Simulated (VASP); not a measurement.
# TiH5 (P-6m2) in VASP: a series of runs

The runs below take TiH5 through single point, relaxation of cell and atoms, with PBE.

Everything below comes from runs of VASP 6.6.1. Logs are shortened: lines on timing, memory, paths and dates and some standing lists are left out, and cuts for length are marked.

## 1. The cell of the first run

The structure is hexagonal, space group P-6m2 (No. 187). The conventional cell has a = 2.790 Å, b = 2.790 Å, c = 7.617 Å, α = 90.00°, β = 90.00°, γ = 120.00°. Ti (site symmetry -6m2) has 6 H at 1.97 Å within 2.6 Å. H (site symmetry 3m) has 3 Ti at 1.97 Å and 11 H at 2.27 to 2.79 Å within 2.8 Å. H (site symmetry 3m) has 1 H at 0.79 Å within 1.1 Å. H (site symmetry -6m2) has 6 H at 1.66 Å within 2.2 Å.

The cell was generated, and may not be a known phase.

## 2. Single point, PBE

INCAR reads:

```
SYSTEM = TiH5
PREC = Accurate
ENCUT = 520
EDIFF = 1E-6
ISMEAR = 0
SIGMA = 0.1
LREAL = .FALSE.
LASPH = .TRUE.
NELM = 80
ALGO = Normal
ISIF = 2
LWAVE = .FALSE.
LCHARG = .TRUE.
GGA = PE
LELF = .TRUE.
LVHAR = .TRUE.
NBANDS = 18
```

KPOINTS reads:

```
Automatic mesh
0
G
  6 6 2
  0 0 0
```

POSCAR reads:

```
TiH5
1.0
    2.7901965622      0.0000000032      0.0000000000
   -1.3950982839      2.4163811029      0.0000000000
    0.0000000000      0.0000000000      7.6165729140
Ti H
1 5
Direct
    0.0000000000      0.0000000000      0.0000000000
    0.6666666667      0.3333333333      0.1489362418
    0.0000000000      0.0000000000      0.4480360063
    0.6666666667      0.3333333333      0.5000000000
    0.0000000000      0.0000000000      0.5519639937
    0.6666666667      0.3333333333      0.8510637582
```

Potentials or basis: VASP PAW PBE potentials, release 64 (Ti_sv, H).

The run is started by

```sh
$ cat potpaw_PBE.64/Ti_sv/POTCAR potpaw_PBE.64/H/POTCAR > POTCAR
$ mpirun -np 1 vasp_std > vasp.out
```

OUTCAR:

```text
SYSTEM = TiH5
   PREC = Accurate
   ENCUT = 520
   EDIFF = 1E-6
   ISMEAR = 0
   LREAL = .FALSE.
   LASPH = .TRUE.
   NELM = 80
   ISIF = 2
   GGA = PE

 ion  position               nearest neighbor table
   1  0.000  0.000  0.000-
   2  0.667  0.333  0.149-
   3  0.000  0.000  0.448-   5 0.79
   4  0.667  0.333  0.500-
   5  0.000  0.000  0.552-   3 0.79
   6  0.667  0.333  0.851-

  LATTYP: Found a hexagonal cell.
 ALAT       =     2.7901965622
 C/A-ratio  =     2.7297621312

  Lattice vectors:

 A1 = (   2.7901965622,   0.0000000032,   0.0000000000)
 A2 = (  -1.3950982839,   2.4163811029,   0.0000000000)
 A3 = (   0.0000000000,   0.0000000000,   7.6165729140)

Analysis of symmetry for initial positions (statically):
=====================================================================
 Subroutine PRICEL returns:
 Original cell was already a primitive cell.

 Routine SETGRP: Setting up the symmetry group for a
 hexagonal supercell.

 Subroutine GETGRP returns: Found 12 space group operations
 (whereof 12 operations were pure point group operations)
 out of a pool of 24 trial point group operations.

The static configuration has the point symmetry D_3h.

Analysis of symmetry for dynamics (positions and initial velocities):
=====================================================================
 Subroutine PRICEL returns:
 Original cell was already a primitive cell.

 Routine SETGRP: Setting up the symmetry group for a
 hexagonal supercell.

 Subroutine GETGRP returns: Found 12 space group operations
 (whereof 12 operations were pure point group operations)
 out of a pool of 24 trial point group operations.

The dynamic configuration has the point symmetry D_3h.

 Subroutine INISYM returns: Found 12 space group operations
 (whereof 12 operations are pure point group operations),
 and found     1 'primitive' translations

----------------------------------------------------------------------------------------

                                     Primitive cell

  volume of cell :      51.3523

  direct lattice vectors                    reciprocal lattice vectors
     2.790196562  0.000000003  0.000000000     0.358397689  0.206921003  0.000000000
    -1.395098284  2.416381103  0.000000000    -0.000000000  0.413842005  0.000000000
     0.000000000  0.000000000  7.616572914     0.000000000  0.000000000  0.131292645

  length of vectors
     2.790196562  2.790196562  7.616572914     0.413842005  0.413842005  0.131292645

  position of ions in fractional coordinates (direct lattice)
     0.000000000  0.000000000  0.000000000
     0.666666667  0.333333333  0.148936242
     0.000000000  0.000000000  0.448036006
     0.666666667  0.333333333  0.500000000
     0.000000000  0.000000000  0.551963994
     0.666666667  0.333333333  0.851063758

  ion indices of the primitive-cell ions
   primitive index   ion index
                 1           1
                 2           2
                 3           3
                 4           4
                 5           5
                 6           6

----------------------------------------------------------------------------------------

 KPOINTS: Automatic mesh

Automatic generation of k-mesh.
 Grid dimensions read from file:
 generate k-points for:    6    6    2

 Generating k-lattice:

  Cartesian coordinates                     Fractional coordinates (reciprocal lattice)
     0.059732948  0.034486834  0.000000000     0.166666667  0.000000000  0.000000000
    -0.000000000  0.068973667  0.000000000    -0.000000000  0.166666667  0.000000000
     0.000000000  0.000000000  0.065646322     0.000000000  0.000000000  0.500000000

  Length of vectors
     0.068973667  0.068973667  0.065646322

  Shift w.r.t. Gamma in fractional coordinates (k-lattice)
     0.000000000  0.000000000  0.000000000

 Subroutine IBZKPT returns following result:
 ===========================================

 Found     14 irreducible k-points:

 Following reciprocal coordinates:
            Coordinates               Weight
  0.000000  0.000000  0.000000      1.000000
  0.166667  0.000000  0.000000      6.000000
  0.333333 -0.000000  0.000000      6.000000
  0.500000  0.000000  0.000000      3.000000
  0.166667  0.166667  0.000000      6.000000
  0.333333  0.166667  0.000000     12.000000
  0.333333  0.333333  0.000000      2.000000
  0.000000  0.000000  0.500000      1.000000
  0.166667  0.000000  0.500000      6.000000
  0.333333 -0.000000  0.500000      6.000000
  0.500000  0.000000  0.500000      3.000000
  0.166667  0.166667  0.500000      6.000000
  0.333333  0.166667  0.500000     12.000000
  0.333333  0.333333  0.500000      2.000000
   k-points           NKPTS =     14   k-points in BZ     NKDIM =     14   number of bands    NBANDS=     18
   number of dos      NEDOS =    301   number of ions     NIONS =      6
   total plane-waves  NPLWV =  34560
   dimension x,y,z NGX =    24 NGY =   24 NGZ =   60
   dimension x,y,z NGXF=    48 NGYF=   48 NGZF=  120
   ions per type =               1   5
   NGX,Y,Z   is equivalent  to a cutoff of  14.30, 14.30, 13.10 a.u.
   NGXF,Y,Z  is equivalent  to a cutoff of  28.60, 28.60, 26.19 a.u.
 SYSTEM =  TiH5
   PREC   = accura    normal or accurate (medium, high low for compatibility)
   ISTART =      0    job   : 0-new  1-cont  2-samecut
   ICHARG =      2    charge: 1-file 2-atom 10-const
   ISPIN  =      1    spin polarized calculation?
   LNONCOLLINEAR =      F non collinear calculations
   LSORBIT =      F    spin-orbit coupling
   LASPH  =      T    aspherical Exc in radial PAW
   ENCUT  =  520.0 eV  38.22 Ry    6.18 a.u.   5.19  5.19 14.16*2*pi/ulx,y,z
   NELM   =     80;   NELMIN=  2; NELMDL= -5     # of ELM steps
   EDIFF  = 0.1E-05   stopping-criterion for ELM
   LREAL  =      F    real-space projection
   EDIFFG = 0.1E-04   stopping-criterion for IOM
   NSW    =      0    number of steps for IOM
   IBRION =     -1    ionic relax: 0-MD 1-quasi-New 2-CG
   NFREE  =      0    steps in history (QN), initial steepest desc. (CG)
   ISIF   =      2    stress and relaxation
   ISYM   =      2    0-nonsym 1-usesym 2-fastsym
   POTIM  = 0.5000    time-step for ionic-motion
   TEBEG  =    0.0;   TEEND  =   0.0 temperature during run
   PSTRESS=    0.0 pullay stress
   NELECT =      17.0000    total number of electrons
   NUPDOWN=      -1.0000    fix difference up-down
   EMIN   =  10.00;   EMAX   =-10.00  energy-range for DOS
   EFERMI =   0.00;   METHOD = LEGACY
   ISMEAR =     0;   SIGMA  =   0.10  broadening in eV -4-tet -1-fermi 0-gaus
   EFERMI_NEDOS =   21; number of points for ismear=-14 and -15
   IALGO  =     38    algorithm
   IMIX   =      4    mixing-type and parameters
     AMIX     =   0.40;   BMIX     =  1.00
     AMIX_MAG =   1.60;   BMIX_MAG =  1.00
  volume/ion in A,a.u.               =       8.56        57.76
  Fermi-wavevector in a.u.,A,eV,Ry     =   1.132499  2.140113 17.450209  1.282554
  Thomas-Fermi vector in A             =   2.269200
   LORBIT       =      0    0 simple, 1 ext, 2 COOP (PROOUT), +10 PAW based schemes
   GGA     = PE    functional components
   LHFCALC =     F    Hartree Fock is set to
   AEXX    =    0.0000 exact exchange contribution
   IVDW    =     0    specifies the selected vdW correction
   LEPSILON=     F    determine dielectric tensor
   LRPA    =     F    only Hartree local field effects (RPA)
 non-spin polarized calculation
 Gauss-broadening in eV      SIGMA  =   0.10
  energy-cutoff  :      520.00
  volume of cell :       51.35
 maximum number of plane-waves:      1394
 NGX is ok and might be reduce to    24

 number of electron      17.0000003 magnetization

 Free energy of the ion-electron system (eV)
  ---------------------------------------------------
  ext. energy  EPLUGINS =         0.00000000
  ---------------------------------------------------
  free energy    TOTEN  =       -22.19207482 eV

  energy without entropy =      -22.18580052  energy(sigma->0) =      -22.18893767

 E-fermi :   1.6544     XC(G=0):  -8.6228

 val. band max:        1.6493867256   @ k =   0.3333   0.3333   0.5000
 cond. band min:       1.7724437009   @ k =   0.1667   0.1667   0.5000
 fundamental gap:      0.1230569753
 Fermi energy:         1.6543681026

 k-point     1 :       0.0000    0.0000    0.0000
  band No.  band energies     occupation
      1     -55.3949      2.00000
      2     -31.9302      2.00000
      3     -31.0813      2.00000
      4     -31.0813      2.00000
      5      -8.2908      2.00000
      6      -5.7576      2.00000
[... 10 lines left out ...]
     17      15.9315      0.00000
     18      18.7731      0.00000

 k-point     2 :       0.1667    0.0000    0.0000
  band No.  band energies     occupation
      1     -55.3625      2.00000
      2     -31.8976      2.00000
      3     -31.2758      2.00000
      4     -31.1239      2.00000
      5      -7.7458      2.00000
      6      -5.0690      2.00000
[... 10 lines left out ...]
     17      14.3688      0.00000
     18      17.2823      0.00000

 k-point     3 :       0.3333   -0.0000    0.0000
  band No.  band energies     occupation
      1     -55.2970      2.00000
      2     -31.8322      2.00000
      3     -31.6530      2.00000
      4     -31.2082      2.00000
      5      -6.3004      2.00000
      6      -3.6122      2.00000
[... 10 lines left out ...]
     17      11.2551      0.00000
     18      14.3404      0.00000

 k-point     4 :       0.5000    0.0000    0.0000
  band No.  band energies     occupation
      1     -55.2639      2.00000
      2     -31.8361      2.00000
      3     -31.7992      2.00000
      4     -31.2499      2.00000
      5      -5.1592      2.00000
      6      -2.9544      2.00000
[... 165 lines left out ...]
      4     -31.2256      2.00000
      5      -6.7204      2.00000
      6      -4.0790      2.00000
[... 10 lines left out ...]
     17      13.2671      0.00000
     18      13.8954      0.00000

 k-point    13 :       0.3333    0.1667    0.5000
  band No.  band energies     occupation
      1     -55.2639      2.00000
      2     -31.7993      2.00000
      3     -31.7401      2.00000
      4     -31.3522      2.00000
      5      -5.2374      2.00000
      6      -2.8863      2.00000
[... 10 lines left out ...]
     17      10.9355      0.00000
     18      11.6428      0.00000

 k-point    14 :       0.3333    0.3333    0.5000
  band No.  band energies     occupation
      1     -55.2474      2.00000
      2     -31.7829      2.00000
      3     -31.6227      2.00000
      4     -31.5880      2.00000
      5      -4.5620      2.00000
      6      -2.4791      2.00000
[... 10 lines left out ...]
     17      10.0320      0.00000
     18      11.0343      0.00000

------------------------ aborting loop because EDIFF is reached ----------------------------------------

  FORCE on cell =-STRESS in cart. coord.  units (eV):
  Direction    XX          YY          ZZ          XY          YZ          ZX
  --------------------------------------------------------------------------------------
  -------------------------------------------------------------------------------------
  Total       -0.0552824     -0.0552824     -0.0383169      0.0000000      0.0000000     -0.0000000
  in kB       -1.7247946     -1.7247946     -1.1954770      0.0000000      0.0000000     -0.0000000
  external PRESSURE =      -1.5483554 kB  Pullay stress =       0.0000000 kB

 VOLUME and BASIS-vectors are now :
 -----------------------------------------------------------------------------
  energy-cutoff  :      520.00
  volume of cell :       51.35
      direct lattice vectors                 reciprocal lattice vectors
     2.790196562  0.000000003  0.000000000     0.358397689  0.206921003  0.000000000
    -1.395098284  2.416381103  0.000000000    -0.000000000  0.413842005  0.000000000
     0.000000000  0.000000000  7.616572914     0.000000000  0.000000000  0.131292645

 POSITION                                       TOTAL-FORCE (eV/Angst)
 -----------------------------------------------------------------------------------
      0.00000      0.00000      0.00000         0.000000     -0.000000      0.000000
      1.39510      0.80546      1.13438        -0.000000      0.000000      0.005379
      0.00000      0.00000      3.41250        -0.000000      0.000000      0.002975
      1.39510      0.80546      3.80829        -0.000000      0.000000      0.000000
      0.00000      0.00000      4.20407        -0.000000      0.000000     -0.002975
      1.39510      0.80546      6.48219        -0.000000      0.000000     -0.005379
 -----------------------------------------------------------------------------------
    total drift:                                0.000000     -0.000000      0.000000

  FREE ENERGIE OF THE ION-ELECTRON SYSTEM (eV)
  ---------------------------------------------------
  free  energy   TOTEN  =       -22.1920748236 eV

  energy  without entropy=      -22.1858005183  energy(sigma->0) =      -22.18893767
```

Wall time 11 s (1 thread of Intel Xeon Platinum 8488C (Sapphire Rapids), shared host); peak memory 0.18 GiB.

What came out:

- Free energy: -22.1921 eV
- Pressure: -0.2 GPa
- Largest force: 0.005 eV/Å
- Band gap on the k mesh: zero (an odd number of electrons rules out a gap without spin polarisation)

Forces on the atoms (eV/Å):
```
Ti   0.000  0.000  0.000
H    0.000  0.000  0.005
H    0.000  0.000  0.003
H    0.000  0.000  0.000
H    0.000  0.000 -0.003
H    0.000  0.000 -0.005
```

Levels at points of the mesh, in eV from the Fermi level:
| k point | band 4 | band 5 | band 6 | band 7 | band 8 | band 9 | band 10 | band 11 | band 12 | band 13 |
| --- | --- | --- | --- | --- | --- | --- | --- | --- | --- | --- |
| (0.00, 0.00, 0.00) | -32.74 | -9.95 | -7.41 | -4.54 | -0.92 | 0.89 | 0.89 | 2.44 | 2.44 | 3.01 |
| (0.50, 0.00, 0.00) | -32.90 | -6.81 | -4.61 | -4.07 | -1.03 | -0.23 | 1.31 | 1.78 | 2.94 | 3.85 |
| (0.00, 0.00, 0.50) | -32.74 | -9.91 | -7.57 | -4.18 | -1.27 | 0.89 | 0.89 | 2.44 | 2.44 | 2.89 |
| (0.50, 0.00, 0.50) | -32.90 | -6.81 | -4.62 | -4.08 | -0.70 | -0.57 | 1.18 | 1.78 | 3.33 | 3.85 |

Caveat: the k points lie up to 0.43 Å⁻¹ apart, too coarse for converged energies and pressures of a metal; an odd number of electrons without spin polarisation forces a metal; a magnetic or distorted state may lie lower.

(Continued in part 2 of 2.)

The gap in the log of VASP goes by the Fermi energy; the results here count the filled bands.